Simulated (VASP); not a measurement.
Write the native input for VASP 6.6.1 that does the following.

| Property | Result |
| --- | --- |
| Task | electric field gradients |
| Functional | PBE |
| Potentials or basis | VASP PAW PBE potentials, release 64 (Al, N, O) |
| Cutoff | 520 eV |
| k mesh | 2 × 2 × 2, shifted |
| Occupations | fermi-dirac, width 0.01 eV |
| Spin | collinear spin |
| Fixed moment | 1 μB |
| Dipole correction | no |
| Further INCAR settings | LREAL = Auto; ALGO = Normal; EDIFF = 1e-08; NBANDS = 90 |

The structure of Al16N15O (a cell with a defect) lies in POSCAR:

```
Al16N15O
1.0
    6.2595139128      0.0000000578      0.0000000000
   -3.1297570064      5.4208980350      0.0000000000
    0.0000000000      0.0000000000     10.0348065929
Al N O
16 15 1
Direct
    0.3342111630      0.1658722006      0.2479953426
    0.1717217184      0.3342704607      0.5024708496
    0.3296207374      0.1647207929      0.7513606631
    0.1651789600      0.3322294847      1.0017888210
    0.3333959424      0.6651921894      0.2489751840
    0.1786814898      0.8383456255      0.4989260698
    0.3287387078      0.6647890305      0.7520394476
    0.1661089882      0.8329992239      0.9980776996
    0.8331916346      0.1647889318      0.2549302183
    0.6565108255      0.3377266150      0.5059349915
    0.8327740725      0.1668579915      0.7539208704
    0.6657645142      0.3314104615      0.9993230650
    0.8393182584      0.6670937831      0.2378996022
    0.6547473470      0.8149479677      0.5080137514
    0.8237239176      0.6624656324      0.7488595801
    0.6655770449      0.8336635505      0.9996261377
    0.3289822824      0.1610229880      0.4357565203
    0.1670756552      0.3305473534      0.1912329555
    0.3306067232      0.1669482276      0.9406198288
    0.1649883523      0.3309434083      0.6928211323
    0.3271283751      0.6657069019      0.4372503789
    0.1724755591      0.8337060552      0.1864975149
    0.3300563975      0.6660932464      0.9413666088
    0.1603950638      0.8286208465      0.6877317887
    0.8273606852      0.1632399583      0.4452740128
    0.6689407816      0.3307094107      0.1899868244
    0.8329844001      0.1681043894      0.9433312754
    0.6644272898      0.3260062715      0.6952170532
    0.6691943185      0.8311234149      0.1909236512
    0.8304329129      0.6667128909      0.9405603292
    0.6634327346      0.8368778661      0.6975494940
    0.8614508449      0.6775683310      0.4229954422
```

One way to write it, as run:

INCAR

```
SYSTEM = Al16N15O
PREC = Accurate
ENCUT = 520
EDIFF = 1E-8
ISMEAR = -1
SIGMA = 0.01
LREAL = Auto
LASPH = .True.
NELM = 150
ALGO = Normal
ISIF = 2
LWAVE = .False.
LCHARG = .False.
ISPIN = 2
MAGMOM = 0 0 0 0 0 0.01 0 0 0 0.03 0.01 0 0 0.03 0 0 0.03 0 0 0.01 0.04 0.01 0 0.01 0 0 0.01 0.04 0 0 0.04 0.09
LORBIT = 11
NUPDOWN = 1.0
GGA = PE
LEFG = .True.
NBANDS = 90
KPAR = 2
NCORE = 2
```

KPOINTS

```
Automatic mesh
0
Gamma
  2 2 2
  0.5 0.5 0.5
```

Potentials or basis: VASP PAW PBE potentials, release 64 (Al, N, O).

The run is started by

```sh
$ cat potpaw_PBE.64/Al/POTCAR potpaw_PBE.64/N/POTCAR potpaw_PBE.64/O/POTCAR > POTCAR
$ mpirun -np 4 vasp_std > vasp.out
```

It gave:

```yaml
Pressure: 1.2 GPa
Largest_force: 0.332 eV/Å
Net_moment: 1.00 μB per cell
Site_moments: Al +0.00, +0.01, -0.00, +0.04, +0.05 (each value once); N +0.03, +0.00, +0.01, -0.00, +0.04 (each value once); O +0.08 μB
Largest_electric_field_gradient_by_atom: Al -3.9, +4.6, -6.0, -2.9, -2.8, +27.5, -4.3, +3.0, +24.2, +7.1, -7.2, +28.8, +24.1, -9.5, +6.8 (each value once); N -3.1, -3.7, -3.3, -3.4, -3.6, -5.4, -4.9, +4.4, +10.7, -2.9, -3.5, -5.0, -1.6, +1.7 (each value once); O -14.0 V/Å²
Valence_electrons_inside_the_program's_atomic_spheres: Al 0.80, 0.78, 0.81, 0.79, 0.75, 0.82 (each value once); N 3.86, 3.85, 3.87, 3.83, 3.79, 3.84 (each value once); O 5.12
```

Caveat: the k points lie up to 0.58 Å⁻¹ apart; without QUAD_EFG the Cq values of the log hold for a quadrupole moment of 1 mb, not for the nuclei; the total moment is fixed, so each spin has its own Fermi level and the state may be an excited one.

Wall time 13 min on 4 MPI ranks on Oxide Virtual Turin-like Processor (shared host), peak memory 0.49 GiB a rank.
